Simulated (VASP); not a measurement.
A run of VASP 6.6.1 is set up as follows.

The input INCAR:

```
PREC     = Accurate       # precision mode
ENCUT    = 600            # plane-wave cutoff, eV
EDIFF    = 1E-8           # SCF threshold, eV
ISMEAR   = -1             # smearing method
SIGMA    = 0.15           # smearing width, eV
LREAL    = False          # projectors in reciprocal space
LASPH    = True           # aspherical terms in the spheres
NELM     = 80             # most SCF steps
ALGO     = Normal         # electronic algorithm
ISIF     = 3              # what is computed and relaxed
LWAVE    = False          # write WAVECAR
LCHARG   = True           # write CHGCAR
GGA      = PE             # functional
NBANDS   = 12             # bands
IBRION   = 6              # ionic algorithm
NFREE    = 2            
POTIM    = 0.015          # step
NSW      = 1              # ionic steps
```

File KPOINTS:

```
regular mesh
0
Gamma
  12 12 12
```

Contents of POSCAR:

```
SbP
1.0
    0.0000000000      2.9536000000      2.9536000000
    2.9536000000      0.0000000000      2.9536000000
    2.9536000000      2.9536000000      0.0000000000
Sb P
1 1
Direct
    0.0000000000      0.0000000000      0.0000000000
    0.2500000000      0.2500000000      0.2500000000
```

Potentials or basis: VASP PAW PBE potentials, release 64 (Sb, P).

The run is started by

```bash
$ cat potpaw_PBE.64/Sb/POTCAR potpaw_PBE.64/P/POTCAR > POTCAR
$ mpirun -np 1 vasp_std > vasp.out
```

Task: What does it give for the elastic constants C11, C12, C44?

Result: 52, 99, -44 GPa.

Task: Predict the Voigt bulk modulus.

Result: 83 GPa.

Task: What does it give for the highest phonon frequency at Γ?

Result: 273 cm⁻¹.

Clamped-ion elastic tensor (GPa):
```
52 99 99  0  0  0
99 52 99  0  0  0
99 99 52  0  0  0
 0  0  0  4  0  0
 0  0  0  0  4  0
 0  0  0  0  0  4
```

Pressure term: the cell is under a pressure of 11.9 GPa, the mean of the first three numbers on OUTCAR's first "in kB" line. VASP's IBRION = 6 tables leave the pressure out of the nine constants of the upper-left block (C11, C12, …, C33). This is a convention, and it matters only for a stressed cell: the moduli and the test of stability need the slopes of stress against strain, which include it. So 11.9 GPa was added to those nine, and the others, such as C44, are unchanged. That makes C11 52 GPa in place of 40, and the Voigt bulk modulus 83 GPa in place of 71.

Caveat: the cell is under stress, which shifts elastic constants; the elastic tensor has a negative eigenvalue, so either the cell is unstable as it stands or the mesh is too thin.

The PBE elastic-constant run behind this (2 atoms in its input) needed 64 min of wall time on one MPI rank of virtual AMD Turin. The host was shared with other jobs, which can slow a run.
